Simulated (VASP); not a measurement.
# CaBr (Pm) in VASP: further runs

CaBr is run at these levels: PBE; tasks: single point.

Program: VASP 6.6.1. These are calculated values, not measurements. Logs are shortened: lines on timing, memory, paths and dates and some standing lists are left out, and cuts for length are marked.

## 1. The cell of the first run

The structure is monoclinic, space group Pm (No. 6). Conventional cell: a = 3.849 Å, b = 4.341 Å, c = 3.918 Å, α = 90.00°, β = 118.27°, γ = 90.00°. Within 4.1 Å of Br (site symmetry m) lie 6 Ca at 3.11 to 3.16 Å and 6 Br at 3.85 to 3.99 Å. Ca (site symmetry m) has 6 Br at 3.11 to 3.16 Å and 6 Ca at 3.85 to 3.99 Å within 4.1 Å.

## 2. Single point, PBE

The input, INCAR:

```
SYSTEM = CaBr
PREC = Accurate
ENCUT = 500
EDIFF = 1E-6
ISMEAR = -1
SIGMA = 0.05
LREAL = .False.
LASPH = .True.
NELM = 120
ALGO = Normal
ISIF = 2
LWAVE = .False.
LCHARG = .True.
GGA = PE
LELF = .True.
LVHAR = .True.
NBANDS = 16
GGA_COMPAT = .False.
```

The input, KPOINTS:

```
Automatic mesh
0
Gamma
  7 7 5
  0 0 0
```

The input, POSCAR:

```
CaBr
1.0
    3.9170223818      0.0783404476      0.0000000000
   -1.8906663731      3.3530706660      0.0000000000
    0.0000000000      0.0000000000      4.3410340000
Br Ca
1 1
Direct
    0.3333333333      0.6666666667      0.5000000000
    0.0000000000      0.0000000000      0.0000000000
```

Potentials or basis: VASP PAW PBE potentials, release 64 (Br, Ca_sv).

On the command line:

```
> cat potpaw_PBE.64/Br/POTCAR potpaw_PBE.64/Ca_sv/POTCAR > POTCAR
> mpirun -np 1 vasp_std > vasp.out
```

OUTCAR:

```text
SYSTEM = CaBr
   PREC = Accurate
   ENCUT = 500
   EDIFF = 1E-6
   ISMEAR = -1
   LREAL = .False.
   LASPH = .True.
   NELM = 120
   ISIF = 2
   GGA = PE

 ion  position               nearest neighbor table
   1  0.333  0.667  0.500-
   2  0.000  0.000  0.000-

  Warning from LATTYP: Monoclinic adjustment (A1->A3, A2->A1, A3->A2)!
  LATTYP: Found a simple monoclinic cell.
 ALAT       =     3.8493768620
 B/A-ratio  =     1.1277238253
 C/A-ratio  =     1.0177766034
 COS(beta)  =    -0.4736455831

  Lattice vectors:

 A1 = (  -1.8906663731,   3.3530706660,   0.0000000000)
 A2 = (   0.0000000000,   0.0000000000,   4.3410340000)
 A3 = (   3.9170223818,   0.0783404476,   0.0000000000)

Analysis of symmetry for initial positions (statically):
=====================================================================
 Subroutine PRICEL returns:
 Original cell was already a primitive cell.

 Routine SETGRP: Setting up the symmetry group for a
 simple monoclinic supercell.

 Subroutine GETGRP returns: Found  2 space group operations
 (whereof  2 operations were pure point group operations)
 out of a pool of  4 trial point group operations.

The static configuration has the point symmetry C_1h.

Analysis of symmetry for dynamics (positions and initial velocities):
=====================================================================
 Subroutine PRICEL returns:
 Original cell was already a primitive cell.

 Routine SETGRP: Setting up the symmetry group for a
 simple monoclinic supercell.

 Subroutine GETGRP returns: Found  2 space group operations
 (whereof  2 operations were pure point group operations)
 out of a pool of  4 trial point group operations.

The dynamic configuration has the point symmetry C_1h.

 Subroutine INISYM returns: Found  2 space group operations
 (whereof  2 operations are pure point group operations),
 and found     1 'primitive' translations

----------------------------------------------------------------------------------------

                                     Primitive cell

  volume of cell :      57.6583

  direct lattice vectors                    reciprocal lattice vectors
     3.917022382  0.078340448  0.000000000     0.252449038  0.142346212  0.000000000
    -1.890666373  3.353070666  0.000000000    -0.005898167  0.294908349  0.000000000
     0.000000000  0.000000000  4.341034000     0.000000000  0.000000000  0.230359864

  length of vectors
     3.917805708  3.849376862  4.341034000     0.289815391  0.294967325  0.230359864

  position of ions in fractional coordinates (direct lattice)
     0.333333333  0.666666667  0.500000000
     0.000000000  0.000000000  0.000000000

  ion indices of the primitive-cell ions
   primitive index   ion index
                 1           1
                 2           2

----------------------------------------------------------------------------------------

 KPOINTS: Automatic mesh

Automatic generation of k-mesh.
 Grid dimensions read from file:
 generate k-points for:    7    7    5

 Generating k-lattice:

  Cartesian coordinates                     Fractional coordinates (reciprocal lattice)
     0.036064148  0.020335173  0.000000000     0.142857143  0.000000000  0.000000000
    -0.000842595  0.042129764  0.000000000     0.000000000  0.142857143  0.000000000
     0.000000000  0.000000000  0.046071973     0.000000000  0.000000000  0.200000000

  Length of vectors
     0.041402199  0.042138189  0.046071973

  Shift w.r.t. Gamma in fractional coordinates (k-lattice)
     0.000000000  0.000000000  0.000000000

 Subroutine IBZKPT returns following result:
 ===========================================

 Found     75 irreducible k-points:

 Following reciprocal coordinates:
            Coordinates               Weight
  0.000000  0.000000  0.000000      1.000000
  0.142857  0.000000  0.000000      2.000000
  0.285714  0.000000  0.000000      2.000000
  0.428571 -0.000000  0.000000      2.000000
  0.000000  0.142857  0.000000      2.000000
  0.142857  0.142857  0.000000      2.000000
[... 16 lines left out ...]
 -0.428571  0.428571  0.000000      2.000000
 -0.285714  0.428571  0.000000      2.000000
 [... further k-points ...]
   k-points           NKPTS =     75   k-points in BZ     NKDIM =     75   number of bands    NBANDS=     16
   number of dos      NEDOS =    301   number of ions     NIONS =      2
   total plane-waves  NPLWV =  26880
   dimension x,y,z NGX =    30 NGY =   28 NGZ =   32
   dimension x,y,z NGXF=    60 NGYF=   56 NGZF=   64
   ions per type =               1   1
   NGX,Y,Z   is equivalent  to a cutoff of  12.73, 12.09, 12.25 a.u.
   NGXF,Y,Z  is equivalent  to a cutoff of  25.46, 24.19, 24.51 a.u.
 SYSTEM =  CaBr
   PREC   = accura    normal or accurate (medium, high low for compatibility)
   ISTART =      0    job   : 0-new  1-cont  2-samecut
   ICHARG =      2    charge: 1-file 2-atom 10-const
   ISPIN  =      1    spin polarized calculation?
   LNONCOLLINEAR =      F non collinear calculations
   LSORBIT =      F    spin-orbit coupling
   LASPH  =      T    aspherical Exc in radial PAW
   ENCUT  =  500.0 eV  36.75 Ry    6.06 a.u.   7.14  7.02  7.91*2*pi/ulx,y,z
   NELM   =    120;   NELMIN=  2; NELMDL= -5     # of ELM steps
   EDIFF  = 0.1E-05   stopping-criterion for ELM
   LREAL  =      F    real-space projection
[... 7 lines left out ...]
   TEBEG  =    0.0;   TEEND  =   0.0 temperature during run
   PSTRESS=    0.0 pullay stress
   NELECT =      17.0000    total number of electrons
   NUPDOWN=      -1.0000    fix difference up-down
   EMIN   =  10.00;   EMAX   =-10.00  energy-range for DOS
   EFERMI =   0.00;   METHOD = LEGACY
   ISMEAR =    -1;   SIGMA  =   0.05  broadening in eV -4-tet -1-fermi 0-gaus
   EFERMI_NEDOS =   21; number of points for ismear=-14 and -15
   IALGO  =     38    algorithm
   IMIX   =      4    mixing-type and parameters
     AMIX     =   0.40;   BMIX     =  1.00
     AMIX_MAG =   1.60;   BMIX_MAG =  1.00
  volume/ion in A,a.u.               =      28.83       194.55
  Fermi-wavevector in a.u.,A,eV,Ry     =   1.089608  2.059061 16.153467  1.187246
  Thomas-Fermi vector in A             =   2.225815
   LORBIT       =      0    0 simple, 1 ext, 2 COOP (PROOUT), +10 PAW based schemes
   GGA     = PE    functional components
   LHFCALC =     F    Hartree Fock is set to
   AEXX    =    0.0000 exact exchange contribution
   IVDW    =     0    specifies the selected vdW correction
   LEPSILON=     F    determine dielectric tensor
   LRPA    =     F    only Hartree local field effects (RPA)
 non-spin polarized calculation
  energy-cutoff  :      500.00
  volume of cell :       57.66
 maximum number of plane-waves:      1484
 NGX is ok and might be reduce to    30
   NGX = 15   NGY = 15   NGZ = 15

 number of electron      17.0000002 magnetization

 Free energy of the ion-electron system (eV)
  ---------------------------------------------------
  ext. energy  EPLUGINS =         0.00000000
  ---------------------------------------------------
  free energy    TOTEN  =        -6.04635250 eV

  energy without entropy =       -6.02396637  energy(sigma->0) =       -6.03515944

 E-fermi :   4.6719     XC(G=0):  -8.8099

 val. band max:        4.6632669610   @ k =   0.0000   0.2857   0.4000
 cond. band min:       4.7005678013   @ k =  -0.2857   0.2857   0.4000
 fundamental gap:      0.0373008404
 Fermi energy:         4.6718509373

 k-point     1 :       0.0000    0.0000    0.0000
  band No.  band energies     occupation
      1     -37.7311      2.00000
      2     -18.8006      2.00000
      3     -18.6875      2.00000
      4     -18.6702      2.00000
      5     -12.9616      2.00000
      6      -0.9022      2.00000
[... 8 lines left out ...]
     15      10.6320      0.00000
     16      11.0374      0.00000

 k-point     2 :       0.1429    0.0000    0.0000
  band No.  band energies     occupation
      1     -37.7295      2.00000
      2     -18.7972      2.00000
      3     -18.7107      2.00000
      4     -18.6753      2.00000
      5     -12.8982      2.00000
      6      -0.8964      2.00000
[... 8 lines left out ...]
     15      10.2846      0.00000
     16      11.5029      0.00000

 k-point     3 :       0.2857    0.0000    0.0000
  band No.  band energies     occupation
      1     -37.7258      2.00000
      2     -18.7894      2.00000
      3     -18.7633      2.00000
      4     -18.6855      2.00000
      5     -12.7518      2.00000
      6      -1.5562      2.00000
[... 8 lines left out ...]
     15      10.2424      0.00000
     16      11.0905      0.00000

 k-point     4 :       0.4286   -0.0000    0.0000
  band No.  band energies     occupation
      1     -37.7229      2.00000
      2     -18.8047      2.00000
      3     -18.7831      2.00000
      4     -18.6935      2.00000
      5     -12.6299      2.00000
      6      -2.1704      2.00000
[... 8 lines left out ...]
     15       9.4476      0.00000
     16      10.9714      0.00000

 k-point     5 :       0.0000    0.1429    0.0000
  band No.  band energies     occupation
      1     -37.7292      2.00000
      2     -18.7968      2.00000
      3     -18.7056      2.00000
      4     -18.6831      2.00000
      5     -12.8937      2.00000
      6      -0.8931      2.00000
[... 8 lines left out ...]
     15      10.3259      0.00000
     16      11.5273      0.00000

 k-point     6 :       0.1429    0.1429    0.0000
  band No.  band energies     occupation
      1     -37.7267      2.00000
      2     -18.7914      2.00000
      3     -18.7414      2.00000
      4     -18.6915      2.00000
      5     -12.7912      2.00000
      6      -1.2003      2.00000
[... 8 lines left out ...]
     15      10.3003      0.00000
     16      11.2374      0.00000

 k-point     7 :       0.2857    0.1429    0.0000
  band No.  band energies     occupation
      1     -37.7234      2.00000
      2     -18.7843      2.00000
      3     -18.7825      2.00000
      4     -18.7067      2.00000
      5     -12.6553      2.00000
      6      -1.8450      2.00000
[... 8 lines left out ...]
     15      10.1803      0.00000
     16      10.9206      0.00000

 k-point     8 :       0.4286    0.1429    0.0000
  band No.  band energies     occupation
      1     -37.7217      2.00000
      2     -18.8025      2.00000
      3     -18.7809      2.00000
      4     -18.7132      2.00000
      5     -12.5896      2.00000
      6      -2.1210      2.00000
[... 8 lines left out ...]
     15       9.4200      0.00000
     16      10.9053      0.00000

 k-point     9 :      -0.4286    0.1429    0.0000
  band No.  band energies     occupation
      1     -37.7230      2.00000
      2     -18.7862      2.00000
      3     -18.7838      2.00000
      4     -18.7068      2.00000
      5     -12.6476      2.00000
      6      -1.8855      2.00000
[... 8 lines left out ...]
     15      10.0953      0.00000
     16      10.8941      0.00000
[... 172 lines left out ...]
 k-point    19 :      -0.0000    0.4286    0.0000
  band No.  band energies     occupation
      1     -37.7217      2.00000
      2     -18.8050      2.00000
      3     -18.7813      2.00000
      4     -18.7060      2.00000
      5     -12.6059      2.00000
      6      -2.1634      2.00000
[... 8 lines left out ...]
     15       9.5671      0.00000
     16      11.0406      0.00000

 k-point    20 :       0.1429    0.4286    0.0000
  band No.  band energies     occupation
      1     -37.7208      2.00000
      2     -18.8032      2.00000
      3     -18.7794      2.00000
      4     -18.7227      2.00000
      5     -12.5701      2.00000
      6      -2.1209      2.00000
[... 8 lines left out ...]
     15       9.5187      0.00000
     16      10.9728      0.00000

 k-point    21 :       0.2857    0.4286    0.0000
  band No.  band energies     occupation
      1     -37.7200      2.00000
      2     -18.7896      2.00000
      3     -18.7781      2.00000
      4     -18.7468      2.00000
      5     -12.5471      2.00000
      6      -1.8853      2.00000
[... 8 lines left out ...]
     15       9.9538      0.00000
     16      10.8592      0.00000

 k-point    22 :       0.4286    0.4286    0.0000
  band No.  band energies     occupation
      1     -37.7200      2.00000
      2     -18.8032      2.00000
      3     -18.7783      2.00000
      4     -18.7312      2.00000
      5     -12.5533      2.00000
      6      -2.1141      2.00000
[... 8 lines left out ...]
     15       9.5664      0.00000
     16      11.0438      0.00000

 k-point    23 :      -0.4286    0.4286    0.0000
  band No.  band energies     occupation
      1     -37.7208      2.00000
      2     -18.8046      2.00000
      3     -18.7799      2.00000
      4     -18.7170      2.00000
      5     -12.5853      2.00000
      6      -2.1505      2.00000
[... 8 lines left out ...]
     15       9.6560      0.00000
     16      11.1124      0.00000

 k-point    24 :      -0.2857    0.4286    0.0000
  band No.  band energies     occupation
      1     -37.7217      2.00000
      2     -18.7868      2.00000
      3     -18.7816      2.00000
      4     -18.7211      2.00000
      5     -12.6191      2.00000
      6      -1.8888      2.00000
[... 8 lines left out ...]
     15      10.2004      0.00000
     16      10.9410      0.00000

 [... further k-points ...]

------------------------ aborting loop because EDIFF is reached ----------------------------------------

  FORCE on cell =-STRESS in cart. coord.  units (eV):
  Direction    XX          YY          ZZ          XY          YZ          ZX
  --------------------------------------------------------------------------------------
  -------------------------------------------------------------------------------------
  Total        0.0709764      0.0859994      0.2969207     -0.2322268      0.0000000      0.0000000
  in kB        1.9722520      2.3897026      8.2506641     -6.4529875      0.0000000      0.0000000
  external PRESSURE =       4.2042062 kB  Pullay stress =       0.0000000 kB

 VOLUME and BASIS-vectors are now :
 -----------------------------------------------------------------------------
  energy-cutoff  :      500.00
  volume of cell :       57.66
      direct lattice vectors                 reciprocal lattice vectors
     3.917022382  0.078340448  0.000000000     0.252449038  0.142346212  0.000000000
    -1.890666373  3.353070666  0.000000000    -0.005898167  0.294908349  0.000000000
     0.000000000  0.000000000  4.341034000     0.000000000  0.000000000  0.230359864

 POSITION                                       TOTAL-FORCE (eV/Angst)
 -----------------------------------------------------------------------------------
      0.04523      2.26149      2.17052         0.013723     -0.002469      0.000000
      0.00000      0.00000      0.00000        -0.013723      0.002469      0.000000
 -----------------------------------------------------------------------------------
    total drift:                                0.000017     -0.000034     -0.000000

  FREE ENERGIE OF THE ION-ELECTRON SYSTEM (eV)
  ---------------------------------------------------
  free  energy   TOTEN  =        -6.0463525029 eV

  energy  without entropy=       -6.0239663733  energy(sigma->0) =       -6.03515944
```

It took 48 s on 1 thread of Intel Xeon (Emerald Rapids), shared host; peak memory 0.21 GiB.

What came out:

* Free energy: -6.0464 eV
* Pressure: 0.4 GPa
* Largest force: 0.014 eV/Å
* Band gap on the k mesh: zero (an odd number of electrons rules out a gap without spin polarisation)

Forces in eV/Å, atoms in the order of the input:
```
Br   0.014 -0.002  0.000
Ca  -0.014  0.002  0.000
```

Caveat: an odd number of electrons without spin polarisation forces a metal; a magnetic or distorted state may lie lower.

## 3. Single point, PBE

INCAR is that of step 2.

The input, KPOINTS:

```
regular mesh
0
Gamma
  7 7 5
  0 0 0
```

The input, POSCAR:

```
CaBr
1.0
    3.9170223818      0.0195851119      0.0000000000
   -1.9415499865      3.3824483338      0.0000000000
    0.0000000000      0.0000000000      4.3410340000
Br Ca
1 1
Direct
    0.3333333333      0.6666666667      0.5000000000
    0.0000000000      0.0000000000      0.0000000000
```

Potentials or basis: VASP PAW PBE potentials, release 64 (Br, Ca_sv).

On the command line:

```
> cat potpaw_PBE.64/Br/POTCAR potpaw_PBE.64/Ca_sv/POTCAR > POTCAR
> mpirun -np 1 vasp_std > vasp.out
```

Run time: 55 s. Hardware: 1 thread of Intel Xeon 8481C, shared host; peak memory 0.22 GiB.

Results (log left out):

```
Free energy            : -6.0507 eV
Pressure               : 0.4 GPa
Largest force          : 0.003 eV/Å
Band gap on the k mesh : zero (an odd number of electrons rules out a gap without spin polarisation)
```

Forces in eV/Å, atoms in the order of the input:
```
Br   0.003  0.000  0.000
Ca  -0.003  0.000  0.000
```

Stress tensor (GPa, compression positive):
```
 0.16 -0.16  0.00
-0.16  0.16  0.00
 0.00  0.00  0.80
```

Levels at points of the mesh, in eV from the Fermi level:
```
           k point  band 6  band 7  band 8  band 9  band 10  band 11  band 12  band 13
(0.00, 0.00, 0.00)   -5.57   -4.61   -4.58   -1.84     0.52     2.26     2.33     2.79
```

Caveat: an odd number of electrons without spin polarisation forces a metal; a magnetic or distorted state may lie lower.

## 4. Single point, PBE

The input, INCAR:

```
PREC = Accurate
ENCUT = 500
EDIFF = 1E-6
ISMEAR = -1
SIGMA = 0.05
LREAL = F
LASPH = T
NELM = 120
ALGO = Normal
ISIF = 2
LWAVE = F
LCHARG = T
GGA = PE
LELF = T
LVHAR = T
NBANDS = 16
GGA_COMPAT = F
```

The input, KPOINTS:

```
Automatic mesh
0
Gamma
  7 7 5
```

The input, POSCAR:

```
CaBr
1.0
    3.9170223818     -0.0391702238      0.0000000000
   -1.9924335998      3.4118260017      0.0000000000
    0.0000000000      0.0000000000      4.3410340000
Br Ca
1 1
Direct
    0.3333333333      0.6666666667      0.5000000000
    0.0000000000      0.0000000000      0.0000000000
```

On the command line:

```
> cat potpaw_PBE.64/Br/POTCAR potpaw_PBE.64/Ca_sv/POTCAR > POTCAR
> mpirun -np 1 vasp_std > vasp.out
```

Wall time 54 s (1 thread of Intel Xeon 8481C, shared host); peak memory 0.22 GiB.

Results (log left out):

| Item | Value |
| --- | --- |
| Free energy | -6.0499 eV |
| Pressure | 0.4 GPa |
| Largest force | 0.007 eV/Å |
| Band gap on the k mesh | zero (an odd number of electrons rules out a gap without spin polarisation) |

Forces on the atoms (eV/Å):
```
Br  -0.007 -0.001  0.000
Ca   0.007  0.001  0.000
```

Stress tensor (GPa, compression positive):
```
0.17 0.32 0.00
0.32 0.18 0.00
0.00 0.00 0.80
```

Levels at points of the mesh, in eV from the Fermi level:
```csv
k point,band 6,band 7,band 8,band 9,band 10,band 11,band 12,band 13
"(0.00, 0.00, 0.00)",-5.57,-4.63,-4.56,-1.84,0.52,2.22,2.37,2.79
```

Caveat: an odd number of electrons without spin polarisation forces a metal; a magnetic or distorted state may lie lower.

## 5. The runs side by side

```csv
cell,gap on the mesh (eV),pressure (GPa),largest force (eV/Å)
"a = 3.918, b = 3.849, c = 4.341 Å, angles 90.0, 90.0, 118.3°, 2 atoms",none,0.4,0.01
"a = 3.917, b = 3.900, c = 4.341 Å, angles 90.0, 90.0, 119.6°, 2 atoms",none,0.4,-
"a = 3.917, b = 3.951, c = 4.341 Å, angles 90.0, 90.0, 120.9°, 2 atoms",none,0.4,0.01
```

Alike in all rows: task single point; level PBE; potentials or basis VASP PAW PBE potentials, release 64 (Br, Ca_sv); no spin polarisation; k mesh 7 × 7 × 5; cutoff (eV) 500; smearing fermi-dirac 0.05 eV.

Caveats: an odd number of electrons without spin polarisation forces a metal; a magnetic or distorted state may lie lower.

Absolute energies hang on the potentials; compare differences alone.

The gap in the log of VASP goes by the Fermi energy; the results here count the filled bands.